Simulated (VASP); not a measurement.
# Ru (P6_3/mmc) in VASP: further runs

Runs on Ru. Level: LDA. Tasks: single point.

Program: VASP 6.6.1. These are calculated values, not measurements. Logs are shortened: lines on timing, memory, paths and dates and some standing lists are left out, and cuts for length are marked.

### Step 1. The cell of the first run

Symmetry: P6_3/mmc, No. 194, hexagonal system. The conventional cell has a = 2.747 Å, b = 2.747 Å, c = 4.325 Å, α = 90.00°, β = 90.00°, γ = 120.00°. Ru (site symmetry -6m2) has 12 Ru at 2.68 to 2.75 Å within 3.5 Å.

### Step 2. Single point, LDA, collinear spin, ferromagnetic start (14.14 Å³/atom)

INCAR

```
SYSTEM = Ru
  ALGO = Normal
  EDIFF = 1E-6
  ENCUT = 520
  GGA = CA
  ISIF = 2
  ISMEAR = -1
  ISPIN = 2
  LASPH = .True.
  LCHARG = .True.
  LELF = .True.
  LMAXMIX = 4
  LORBIT = 11
  LREAL = .False.
  LVHAR = .True.
  LWAVE = .False.
  MAGMOM = 1 1
  NBANDS = 25
  NELM = 150
  PREC = Accurate
  SIGMA = 0.05
```

KPOINTS

```
k-points
0
Gamma
  22 22 12
  0 0 0
```

POSCAR

```
Ru
1.0
    2.7474230313      0.0000000000      0.0000000000
   -1.3737115156      2.3793381401      0.0000000000
    0.0000000000      0.0000000000      4.3247320432
Ru
2
Direct
    0.3333333333      0.6666666667      0.2500000000
    0.6666666667      0.3333333333      0.7500000000
```

Potentials or basis: VASP PAW LDA potentials, release 64 (Ru_pv).

Started as:

```sh
cat potpaw_LDA.64/Ru_pv/POTCAR > POTCAR
mpirun -np 1 vasp_std > vasp.out
```

OUTCAR:

```text
SYSTEM = Ru
   EDIFF = 1E-6
   ENCUT = 520
   GGA = CA
   ISIF = 2
   ISMEAR = -1
   ISPIN = 2
   LASPH = .True.
   LORBIT = 11
   LREAL = .False.
   NELM = 150
   PREC = Accurate

 ion  position               nearest neighbor table
   1  0.333  0.667  0.250-   2 2.68   2 2.68   2 2.68   2 2.68   2 2.68   2 2.68
   2  0.667  0.333  0.750-   1 2.68   1 2.68   1 2.68   1 2.68   1 2.68   1 2.68

  LATTYP: Found a hexagonal cell.
 ALAT       =     2.7474230313
 C/A-ratio  =     1.5741048954

  Lattice vectors:

 A1 = (   2.7474230313,   0.0000000000,   0.0000000000)
 A2 = (  -1.3737115156,   2.3793381401,   0.0000000000)
 A3 = (   0.0000000000,   0.0000000000,   4.3247320432)

Analysis of symmetry for initial positions (statically):
=====================================================================
 Subroutine PRICEL returns:
 Original cell was already a primitive cell.

 Routine SETGRP: Setting up the symmetry group for a
 hexagonal supercell.

 Subroutine GETGRP returns: Found 24 space group operations
 (whereof 12 operations were pure point group operations)
 out of a pool of 24 trial point group operations.

The static configuration has the point symmetry D_3d.
 The point group associated with its full space group is D_6h.

Analysis of symmetry for dynamics (positions and initial velocities):
=====================================================================
 Subroutine PRICEL returns:
 Original cell was already a primitive cell.

 Routine SETGRP: Setting up the symmetry group for a
 hexagonal supercell.

 Subroutine GETGRP returns: Found 24 space group operations
 (whereof 12 operations were pure point group operations)
 out of a pool of 24 trial point group operations.

The dynamic configuration has the point symmetry D_3d.
 The point group associated with its full space group is D_6h.

Analysis of structural, dynamic, and magnetic symmetry:
=====================================================================
 Subroutine PRICEL returns:
 Original cell was already a primitive cell.

 Routine SETGRP: Setting up the symmetry group for a
 hexagonal supercell.

 Subroutine GETGRP returns: Found 24 space group operations
 (whereof 12 operations were pure point group operations)
 out of a pool of 24 trial point group operations.

The overall configuration has the point symmetry D_3d.
 The point group associated with its full space group is D_6h.

 Subroutine INISYM returns: Found 24 space group operations
 (whereof 12 operations are pure point group operations),
 and found     1 'primitive' translations

----------------------------------------------------------------------------------------

                                     Primitive cell

  volume of cell :      28.2710

  direct lattice vectors                    reciprocal lattice vectors
     2.747423031  0.000000000  0.000000000     0.363977439  0.210142473  0.000000000
    -1.373711516  2.379338140  0.000000000     0.000000000  0.420284945  0.000000000
     0.000000000  0.000000000  4.324732043     0.000000000  0.000000000  0.231228199

  length of vectors
     2.747423031  2.747423031  4.324732043     0.420284945  0.420284945  0.231228199

  position of ions in fractional coordinates (direct lattice)
     0.333333333  0.666666667  0.250000000
     0.666666667  0.333333333  0.750000000

  ion indices of the primitive-cell ions
   primitive index   ion index
                 1           1
                 2           2

----------------------------------------------------------------------------------------

 KPOINTS: k-points

Automatic generation of k-mesh.
 Grid dimensions read from file:
 generate k-points for:   22   22   12

 Generating k-lattice:

  Cartesian coordinates                     Fractional coordinates (reciprocal lattice)
     0.016544429  0.009551931  0.000000000     0.045454545  0.000000000  0.000000000
     0.000000000  0.019103861  0.000000000     0.000000000  0.045454545  0.000000000
     0.000000000  0.000000000  0.019269017     0.000000000  0.000000000  0.083333333

  Length of vectors
     0.019103861  0.019103861  0.019269017

  Shift w.r.t. Gamma in fractional coordinates (k-lattice)
     0.000000000  0.000000000  0.000000000

 Subroutine IBZKPT returns following result:
 ===========================================

 Found    364 irreducible k-points:

 Following reciprocal coordinates:
            Coordinates               Weight
  0.000000  0.000000  0.000000      1.000000
  0.045455 -0.000000  0.000000      6.000000
  0.090909 -0.000000  0.000000      6.000000
  0.136364 -0.000000  0.000000      6.000000
  0.181818  0.000000  0.000000      6.000000
  0.227273 -0.000000  0.000000      6.000000
[... 16 lines left out ...]
  0.090909  0.090909  0.000000      6.000000
  0.136364  0.090909  0.000000     12.000000
 [... further k-points ...]
   k-points           NKPTS =    364   k-points in BZ     NKDIM =    364   number of bands    NBANDS=     25
   number of dos      NEDOS =    301   number of ions     NIONS =      2
   total plane-waves  NPLWV =  12800
   dimension x,y,z NGX =    20 NGY =   20 NGZ =   32
   dimension x,y,z NGXF=    40 NGYF=   40 NGZF=   64
   ions per type =               2
   NGX,Y,Z   is equivalent  to a cutoff of  12.10, 12.10, 12.30 a.u.
   NGXF,Y,Z  is equivalent  to a cutoff of  24.20, 24.20, 24.60 a.u.
 SYSTEM =  Ru
   PREC   = accura    normal or accurate (medium, high low for compatibility)
   ISTART =      0    job   : 0-new  1-cont  2-samecut
   ICHARG =      2    charge: 1-file 2-atom 10-const
   ISPIN  =      2    spin polarized calculation?
   LNONCOLLINEAR =      F non collinear calculations
   LSORBIT =      F    spin-orbit coupling
   LASPH  =      T    aspherical Exc in radial PAW
   ENCUT  =  520.0 eV  38.22 Ry    6.18 a.u.   5.11  5.11  8.04*2*pi/ulx,y,z
   NELM   =    150;   NELMIN=  2; NELMDL= -5     # of ELM steps
   EDIFF  = 0.1E-05   stopping-criterion for ELM
   LREAL  =      F    real-space projection
   EDIFFG = 0.1E-04   stopping-criterion for IOM
   NSW    =      0    number of steps for IOM
   IBRION =     -1    ionic relax: 0-MD 1-quasi-New 2-CG
   NFREE  =      0    steps in history (QN), initial steepest desc. (CG)
   ISIF   =      2    stress and relaxation
   ISYM   =      2    0-nonsym 1-usesym 2-fastsym
   POTIM  = 0.5000    time-step for ionic-motion
   TEBEG  =    0.0;   TEEND  =   0.0 temperature during run
   PSTRESS=    0.0 pullay stress
   NELECT =      28.0000    total number of electrons
   NUPDOWN=      -1.0000    fix difference up-down
   EMIN   =  10.00;   EMAX   =-10.00  energy-range for DOS
   EFERMI =   0.00;   METHOD = LEGACY
   ISMEAR =    -1;   SIGMA  =   0.05  broadening in eV -4-tet -1-fermi 0-gaus
   EFERMI_NEDOS =   21; number of points for ismear=-14 and -15
   IALGO  =     38    algorithm
   IMIX   =      4    mixing-type and parameters
     AMIX     =   0.40;   BMIX     =  1.00
     AMIX_MAG =   1.60;   BMIX_MAG =  1.00
  volume/ion in A,a.u.               =      14.14        95.39
  Fermi-wavevector in a.u.,A,eV,Ry     =   1.631851  3.083752 36.231473  2.662938
  Thomas-Fermi vector in A             =   2.723919
   LORBIT       =     11    0 simple, 1 ext, 2 COOP (PROOUT), +10 PAW based schemes
   GGA     = CA    functional components
   LHFCALC =     F    Hartree Fock is set to
   AEXX    =    0.0000 exact exchange contribution
   IVDW    =     0    specifies the selected vdW correction
   LEPSILON=     F    determine dielectric tensor
   LRPA    =     F    only Hartree local field effects (RPA)
 spin polarized calculation
  energy-cutoff  :      520.00
  volume of cell :       28.27
 maximum number of plane-waves:       780
   NGX = 11   NGY = 11   NGZ = 17

 number of electron      28.0000009 magnetization       0.0001846

 number of electron      28.0000009 magnetization      -0.0000766

 Free energy of the ion-electron system (eV)
  ---------------------------------------------------
  ext. energy  EPLUGINS =         0.00000000
  ---------------------------------------------------
  free energy    TOTEN  =       -21.24639901 eV

  energy without entropy =      -21.23408747  energy(sigma->0) =      -21.24024324

 E-fermi :  11.9655     XC(G=0): -14.1359

 val. band max:       11.9636810083   @ k =   0.3182   0.0000   0.0833
 cond. band min:      11.9670674477   @ k =   0.1818   0.1364   0.1667
 fundamental gap:      0.0033864394
 Fermi energy:        11.9655302420

 spin component 1

 k-point     1 :       0.0000    0.0000    0.0000
  band No.  band energies     occupation
      1     -31.3614      1.00000
      2     -30.5275      1.00000
      3     -30.5275      1.00000
      4     -30.3707      1.00000
      5     -30.3707      1.00000
      6     -30.3320      1.00000
[... 17 lines left out ...]
     24      30.0009      0.00000
     25      34.1288      0.00000
[... 621 lines left out ...]
      3     -30.6581      1.00000
      4     -30.5457      1.00000
      5     -30.4169      1.00000
      6     -30.3893      1.00000
[... 17 lines left out ...]
     24      30.0224      0.00000
     25      30.7183      0.00000

 [... further k-points ...]

 spin component 2

 k-point     1 :       0.0000    0.0000    0.0000
  band No.  band energies     occupation
      1     -31.3614      1.00000
      2     -30.5276      1.00000
      3     -30.5276      1.00000
      4     -30.3707      1.00000
      5     -30.3707      1.00000
      6     -30.3320      1.00000
[... 17 lines left out ...]
     24      30.0009      0.00000
     25      34.1288      0.00000
[... 621 lines left out ...]
      3     -30.6581      1.00000
      4     -30.5457      1.00000
      5     -30.4169      1.00000
      6     -30.3893      1.00000
[... 17 lines left out ...]
     24      30.0224      0.00000
     25      30.7183      0.00000

 [... further k-points ...]

------------------------ aborting loop because EDIFF is reached ----------------------------------------

  FORCE on cell =-STRESS in cart. coord.  units (eV):
  Direction    XX          YY          ZZ          XY          YZ          ZX
  --------------------------------------------------------------------------------------
  -------------------------------------------------------------------------------------
  Total       -4.0029882     -4.0029882     -4.0789166     -0.0000000      0.0000000      0.0000000
  in kB     -226.8579399   -226.8579399   -231.1609686     -0.0000000      0.0000000      0.0000000
  external PRESSURE =    -228.2922828 kB  Pullay stress =       0.0000000 kB

 VOLUME and BASIS-vectors are now :
 -----------------------------------------------------------------------------
  energy-cutoff  :      520.00
  volume of cell :       28.27
      direct lattice vectors                 reciprocal lattice vectors
     2.747423031  0.000000000  0.000000000     0.363977439  0.210142473  0.000000000
    -1.373711516  2.379338140  0.000000000     0.000000000  0.420284945  0.000000000
     0.000000000  0.000000000  4.324732043     0.000000000  0.000000000  0.231228199

 POSITION                                       TOTAL-FORCE (eV/Angst)
 -----------------------------------------------------------------------------------
     -0.00000      1.58623      1.08118         0.000000     -0.000000      0.000000
      1.37371      0.79311      3.24355        -0.000000      0.000000      0.000000
 -----------------------------------------------------------------------------------
    total drift:                               -0.000000      0.000000     -0.000000

  FREE ENERGIE OF THE ION-ELECTRON SYSTEM (eV)
  ---------------------------------------------------
  free  energy   TOTEN  =       -21.2463990136 eV

  energy  without entropy=      -21.2340874659  energy(sigma->0) =      -21.24024324

 total charge

# of ion       s       p       d       tot
------------------------------------------
    1        0.392   6.290   5.908  12.590
    2        0.392   6.290   5.908  12.590
--------------------------------------------------
tot          0.783  12.581  11.815  25.180

 magnetization (x)

# of ion       s       p       d       tot
------------------------------------------
    1       -0.000   0.000  -0.000  -0.000
    2       -0.000   0.000  -0.000  -0.000
--------------------------------------------------
tot         -0.000   0.000  -0.000  -0.000
```

It took 5.5 min on 1 thread of Intel Xeon 8259CL, shared host; peak memory 0.4 GiB.

Results:

* Free energy: -21.2464 eV
* Pressure: -22.8 GPa
* Band gap on the k mesh: zero (filled and empty bands overlap)
* Net moment: 0.00 μB per cell
* Valence electrons inside the program's atomic spheres: Ru 12.59

Levels at points of the mesh, in eV from the Fermi level:
Spin up:
```tsv
k point	band 12	band 13	band 14	band 15	band 16	band 17
(0.00, 0.00, 0.00)	-1.81	-1.81	-1.36	-1.36	1.12	1.12
(0.50, 0.00, 0.00)	-1.75	-1.43	1.31	1.71	1.82	3.85
(0.00, 0.00, 0.50)	-2.64	-2.58	-2.58	0.51	0.51	0.51
(0.50, 0.00, 0.50)	-1.02	0.42	0.42	1.55	1.55	3.23
```
Spin down:
| k point | band 12 | band 13 | band 14 | band 15 | band 16 | band 17 |
| --- | --- | --- | --- | --- | --- | --- |
| (0.00, 0.00, 0.00) | -1.81 | -1.81 | -1.36 | -1.36 | 1.12 | 1.12 |
| (0.50, 0.00, 0.00) | -1.75 | -1.43 | 1.31 | 1.71 | 1.82 | 3.85 |
| (0.00, 0.00, 0.50) | -2.64 | -2.58 | -2.58 | 0.51 | 0.51 | 0.51 |
| (0.50, 0.00, 0.50) | -1.02 | 0.42 | 0.42 | 1.55 | 1.55 | 3.23 |

Caveat: the cell stands under tension.

### Step 3. Single point, LDA

This run uses another cell than the first one, of 13.09 Å³/atom.

INCAR

```
ALGO     = Normal         # electronic algorithm
EDIFF    = 1E-6           # SCF threshold, eV
ENCUT    = 560            # plane-wave cutoff, eV
GGA      = CA             # functional
GGA_COMPAT= False        
ISIF     = 2              # what is computed and relaxed
ISMEAR   = -1             # smearing method
LASPH    = True           # aspherical terms in the spheres
LCHARG   = False          # write CHGCAR
LREAL    = False          # projectors in reciprocal space
LWAVE    = False          # write WAVECAR
NBANDS   = 23             # bands
NELM     = 120            # most SCF steps
PREC     = Accurate       # precision mode
SIGMA    = 0.1            # smearing width, eV
```

KPOINTS

```
k-points
0
Gamma
  22 22 12
```

POSCAR

```
Ru
1.0
    2.6775346364      0.0000000000      0.0000000000
   -1.3387673182      2.3188130146      0.0000000000
    0.0000000000      0.0000000000      4.2181251212
Ru
2
Direct
    0.3333333333      0.6666666667      0.2500000000
    0.6666666667      0.3333333333      0.7500000000
```

Potentials or basis: VASP PAW LDA potentials, release 64 (Ru_sv).

Started as:

```sh
cat potpaw_LDA.64/Ru_sv/POTCAR > POTCAR
mpirun -np 1 vasp_std > vasp.out
```

It took 72 s on 1 thread of Intel Xeon 6975P-C (Granite Rapids), shared host; peak memory 0.28 GiB.

Results (log left out):

| Property | Result |
| --- | --- |
| Free energy | -21.4269 eV |
| Pressure | 0.5 GPa |
| Band gap on the k mesh | zero (bands 16 and 17 overlap by 3.41 eV) |

Stress tensor (GPa, compression positive):
```
0.19 0.00 0.00
0.00 0.19 0.00
0.00 0.00 1.17
```

Levels at points of the mesh, in eV from the Fermi level:
```
           k point  band 13  band 14  band 15  band 16  band 17  band 18  band 19  band 20
(0.00, 0.00, 0.00)    -2.54    -2.04    -2.04    -1.52    -1.52     1.25     1.25     1.38
(0.50, 0.00, 0.00)    -2.16    -1.88    -1.59     1.49     1.95     2.07     4.26     6.35
(0.00, 0.00, 0.50)    -2.96    -2.96    -2.83    -2.83     0.58     0.58     0.58     0.58
(0.50, 0.00, 0.50)    -1.15    -1.15     0.46     0.46     1.77     1.77     3.53     3.53
```

### Step 4. Single point, LDA, collinear spin, ferromagnetic start (12.04 Å³/atom)

This run uses another cell than the first one, of 12.04 Å³/atom.

INCAR

```
SYSTEM = Ru
ALGO     = Normal         ! electronic algorithm
EDIFF    = 1E-6           ! SCF threshold, eV
ENCUT    = 520            ! plane-wave cutoff, eV
GGA      = CA             ! functional
ISIF     = 2              ! what is computed and relaxed
ISMEAR   = -1             ! smearing method
ISPIN    = 2              ! spin polarisation
LASPH    = .TRUE.         ! aspherical terms in the spheres
LCHARG   = .FALSE.        ! write CHGCAR
LMAXMIX  = 4              ! l up to which the mixer works
LORBIT   = 11             ! projections on sites
LREAL    = .FALSE.        ! projectors in reciprocal space
LWAVE    = .FALSE.        ! write WAVECAR
MAGMOM   = 1 1            ! initial moments
NBANDS   = 25             ! bands
NELM     = 150            ! most SCF steps
PREC     = Accurate       ! precision mode
SIGMA    = 0.05           ! smearing width, eV
```

KPOINTS

```
k-points
0
G
  22 22 12
  0 0 0
```

POSCAR

```
Ru
1.0
    2.6044352128      0.0000000000      0.0000000000
   -1.3022176064      2.2555070568      0.0000000000
    0.0000000000      0.0000000000      4.0996542181
Ru
2
Direct
    0.3333333333      0.6666666667      0.2500000000
    0.6666666667      0.3333333333      0.7500000000
```

Potentials or basis: VASP PAW LDA potentials, release 64 (Ru_pv).

Started as:

```sh
cat potpaw_LDA.64/Ru_pv/POTCAR > POTCAR
mpirun -np 1 vasp_std > vasp.out
```

It took 4.6 min on 1 thread of Intel Xeon 8481C, shared host; peak memory 0.37 GiB.

It converged, with:

```
Free energy                                           : -21.1566 eV
Pressure                                              : 38.8 GPa
Band gap on the k mesh                                : zero (filled and empty bands overlap)
Net moment                                            : 0.00 μB per cell
Valence electrons inside the program's atomic spheres : Ru 12.96
```

Stress tensor (GPa, compression positive):
```
37.39  0.00  0.00
 0.00 37.39  0.00
 0.00  0.00 41.71
```

Levels at points of the mesh, in eV from the Fermi level:
Spin up:
```csv
k point,band 12,band 13,band 14,band 15,band 16,band 17
"(0.00, 0.00, 0.00)",-2.31,-2.31,-1.73,-1.73,1.40,1.40
"(0.50, 0.00, 0.00)",-2.01,-1.76,1.71,2.24,2.38,4.79
"(0.00, 0.00, 0.50)",-3.36,-3.09,-3.09,0.67,0.67,0.67
"(0.50, 0.00, 0.50)",-1.32,0.54,0.54,2.03,2.03,3.91
```
Spin down:
```csv
k point,band 10,band 11,band 12,band 13,band 14,band 15,band 16,band 17,band 18,band 19
"(0.00, 0.00, 0.00)",-3.16,-2.87,-2.31,-2.31,-1.73,-1.73,1.40,1.40,1.55,9.85
"(0.50, 0.00, 0.00)",-3.69,-2.40,-2.01,-1.76,1.71,2.24,2.38,4.79,7.04,9.86
"(0.00, 0.00, 0.50)",-3.36,-3.36,-3.36,-3.09,-3.09,0.67,0.67,0.67,0.67,9.86
"(0.50, 0.00, 0.50)",-5.41,-1.32,-1.32,0.54,0.54,2.03,2.03,3.91,3.91,9.85
```

Caveat: the cell stands under pressure; an empty level that is flat over the whole mesh can mark a ghost state of the potentials, or a narrow d or f band.

### Step 5. Overview

```tsv
potentials or basis	spin	cell	cutoff (eV)	smearing	gap on the mesh (eV)	pressure (GPa)	moment (μB)
VASP PAW LDA potentials, release 64 (Ru_pv)	collinear, ferromagnetic start	a = 2.747, b = 2.747, c = 4.325 Å, angles 90.0, 90.0, 120.0°, 2 atoms	520	fermi-dirac 0.05 eV	none	-22.8	0.00
VASP PAW LDA potentials, release 64 (Ru_sv)	off	a = 2.678, b = 2.678, c = 4.218 Å, angles 90.0, 90.0, 120.0°, 2 atoms	560	fermi-dirac 0.1 eV	none	0.5	-
VASP PAW LDA potentials, release 64 (Ru_pv)	collinear, ferromagnetic start	a = 2.604, b = 2.604, c = 4.100 Å, angles 90.0, 90.0, 120.0°, 2 atoms	520	fermi-dirac 0.05 eV	none	38.8	0.00
```

Alike in all rows: task single point; level LDA; k mesh 22 × 22 × 12.

Caveats: the cell stands under tension (at least some runs); the cell stands under pressure (at least some runs); an empty level that is flat over the whole mesh can mark a ghost state of the potentials, or a narrow d or f band (at least some runs).

Absolute energies hang on the potentials; compare differences alone.
